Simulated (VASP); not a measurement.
The system is Al2W3.

```
CELL_PARAMETERS angstrom
3.34690 0.00000 0.00000
0.00000 3.34690 0.00000
0.00000 0.00000 6.84127
ATOMIC_POSITIONS crystal
Al 0.50000 0.00000 0.26216
Al 0.00000 0.50000 0.73784
W 0.00000 0.50000 0.36525
W 0.50000 0.00000 0.63475
W 0.50000 0.50000 0.00000
```

The cell was generated, and may not be a known phase.

- Program: VASP 6.6.1
- Task: relaxation of cell and atoms
- Functional: PBE
- Potentials or basis: VASP PAW PBE potentials, release 64 (Al, W_sv)
- Cutoff: 500 eV
- k mesh: 5 × 5 × 3
- Occupations: gaussian, width 0.2 eV
- Spin: no spin polarisation

At the start: pressure 23.0 GPa; volume 15.33 Å³/atom.

Question: How do energy, volume and symmetry change on relaxing?

Answer: Over 20 steps the energy falls by 378.4 meV/atom and the volume is 17.02 Å³/atom (+11.1 %); space group P-4m2 (No. 115, to 0.1 Å) before and after.

Step by step:
```tsv
step	energy change (eV)	largest force (eV/Å)	pressure (GPa)	volume (Å³)
1	0.0000	1.4292	23.03	76.63
2	0.8777	1.0779	-23.39	103.75
3	-0.6418	1.1740	-2.45	86.17
4	-0.6440	1.1820	-1.38	85.64
5	-0.7846	0.8672	-0.83	85.35
6	-0.9252	0.4065	1.77	84.74
7	-0.9673	0.4950	1.67	84.82
8	-1.0643	0.8992	1.70	85.03
9	-1.0784	2.0968	3.32	85.35
10	-1.2653	1.7927	0.74	86.38
11	-1.4965	1.4136	-3.64	88.71
12	-1.5090	1.4401	-4.32	89.24
13	-1.6965	1.1797	-2.13	87.31
14	-1.8573	0.5797	2.82	84.02
15	-1.8600	0.3897	4.14	83.31
16	-1.8830	0.4848	-0.38	85.00
17	-1.8863	0.2637	0.75	84.55
18	-1.8905	0.1229	0.13	84.95
19	-1.8914	0.1169	-0.32	85.25
20	-1.8921	0.0768	0.06	85.11
```

Final structure:
```xyz
5
Lattice="3.1128 0.0000 0.0000 0.0000 3.1128 0.0000 0.0000 0.0000 8.7840" Properties=species:S:1:pos:R:3 pbc="T T T"
Al    1.5564    0.0000    2.1228
Al    0.0000    1.5564    6.6611
W     3.1128    1.5564    3.6408
W     1.5564    0.0000    5.1432
W     1.5564    1.5564    0.0000
```

Caveat: the k points lie up to 0.40 Å⁻¹ apart in the final cell, too coarse for converged energies and pressures of a metal; a cell axis changed by over 15 % at a fixed basis, so the end point is rough; the relaxation stopped at a loose force limit of 0.08 eV/Å, so its end isn't a converged minimum.

Run time: the PBE cell relaxation behind this (5 atoms in its input) needed 5.4 min of wall time on one MPI rank of Intel Xeon 8481C. Launch command: `mpirun -np 1 vasp_std > vasp.out`. The host was shared, so the time is rough.
